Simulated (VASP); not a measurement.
Here is a VASP 6.6.1 calculation.

File POSCAR:

```
KF
1.0
    0.0000000000      2.6028664903      2.7605899412
    2.6028664903      0.0000000000      2.7605899412
    2.6028664903      2.6028664903      0.0000000000
K F
1 1
Direct
    0.0000000000      0.0000000000      0.0000000000
    0.5000000000      0.5000000000      0.5000000000
```

The input INCAR.step1:

```
PREC     = Accurate       # precision mode
ENCUT    = 520            # plane-wave cutoff, eV
ISMEAR   = -1             # smearing method
SIGMA    = 0.02           # smearing width, eV
LREAL    = F              # projectors in reciprocal space
LASPH    = T              # aspherical terms in the spheres
NELM     = 100            # most SCF steps
NBANDS   = 15             # bands
GGA      = PE             # functional
ALGO     = Normal         # electronic algorithm
EDIFF    = 1E-4           # SCF threshold, eV
LWAVE    = T              # write WAVECAR
LCHARG   = F              # write CHGCAR
```

File INCAR.step2:

```
PREC     = Accurate       # precision mode
ENCUT    = 520            # plane-wave cutoff, eV
EDIFF    = 1E-8           # SCF threshold, eV
ISMEAR   = -1             # smearing method
SIGMA    = 0.02           # smearing width, eV
LREAL    = F              # projectors in reciprocal space
LASPH    = T              # aspherical terms in the spheres
NELM     = 100            # most SCF steps
ALGO     = Normal         # electronic algorithm
ISIF     = 2              # what is computed and relaxed
LWAVE    = F              # write WAVECAR
LCHARG   = F              # write CHGCAR
METAGGA  = R2SCAN         # meta-GGA
LMIXTAU  = T            
LEFG     = T            
NBANDS   = 15             # bands
ISTART   = 1
```

The input KPOINTS:

```
Automatic mesh
0
Gamma
  9 9 9
```

Potentials or basis: VASP PAW PBE potentials, release 64 (K_sv, F).

Command:

```console
$ cat potpaw_PBE.64/K_sv/POTCAR potpaw_PBE.64/F/POTCAR > POTCAR
$ cp INCAR.step1 INCAR
$ mpirun -np 1 vasp_std > vasp.out
$ cp INCAR.step2 INCAR
$ mpirun -np 1 vasp_std > vasp.out
```

Question: Predict the pressure.

Answer: 0.5 GPa.

Question: Estimate the band gap on the k mesh.

Answer: 6.88 eV.

Electric field gradients, principal values (V/Å²):
```
atom   least  middle  greatest (by size)
 1 K  -7.928  -7.929              15.858
 2 F  -4.373  -4.392               8.765
```

Caveat: without QUAD_EFG the Cq values of the log hold for a quadrupole moment of 1 mb, not for the nuclei; the PAW data sets were made with another functional, which shifts forces and pressure a little. A k mesh can miss the band edges.

Time and hardware: the VASP run behind this (2 atoms in its input) took 2 min of wall time on one MPI rank of Intel Xeon Platinum 8488C (Sapphire Rapids). The host was shared, so the time is rough.
